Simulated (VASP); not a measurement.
Input of a VASP 6.6.1 run:

File INCAR:

```
SYSTEM = Mg2O3
ALGO = Normal
EDIFF = 1E-6
ENCUT = 600
GGA = PE
GGA_COMPAT = .FALSE.
ISIF = 2
ISMEAR = -1
IVDW = 12
LASPH = .TRUE.
LCHARG = .FALSE.
LREAL = .FALSE.
LWAVE = .FALSE.
NBANDS = 33
NELM = 120
PREC = Accurate
SIGMA = 0.1
```

File KPOINTS:

```
k-points
0
G
  5 5 5
  0 0 0
```

Contents of POSCAR:

```
Mg2O3
1.0
    4.8292700000      0.0000000000      0.0000000000
   -2.4146350000      1.3940920000      4.3944480000
    2.4146350000     -4.1822770000      0.0000000000
Mg O
4 6
Direct
    0.3521600000      0.0564800000      0.3521600000
    0.1478400000      0.4435200000      0.1478400000
    0.6478400000      0.9435200000      0.6478400000
    0.8521600000      0.5564800000      0.8521600000
    0.5566800000      0.7500000000      0.2500000000
    0.2500000000      0.7500000000      0.9433200000
    0.9433200000      0.7500000000      0.5566800000
    0.4433200000      0.2500000000      0.7500000000
    0.7500000000      0.2500000000      0.0566800000
    0.0566800000      0.2500000000      0.4433200000
```

Potentials or basis: VASP PAW PBE potentials, release 64 (Mg, O).

Command:

```console
$ cat potpaw_PBE.64/Mg/POTCAR potpaw_PBE.64/O/POTCAR > POTCAR
$ mpirun -np 1 vasp_std > vasp.out
```

Estimate the band gap on the k mesh.

zero (bands 22 and 23 overlap by 0.60 eV).

Predict the dispersion energy per atom.

-0.247 eV.

Estimate the pressure.

34.8 GPa.

Stress tensor (GPa, compression positive):
```
36.80  0.00  0.00
 0.00 36.80  0.00
 0.00  0.00 30.86
```

Caveat: the stress differs along the axes, from 31 to 37 GPa; semilocal functionals underestimate gaps, and a narrow one can read as zero.

The PBE+D3(BJ) single point behind this (10 atoms in its input) took 86 s (wall time) on one MPI rank of Intel Xeon (Emerald Rapids). The host was shared with other jobs.
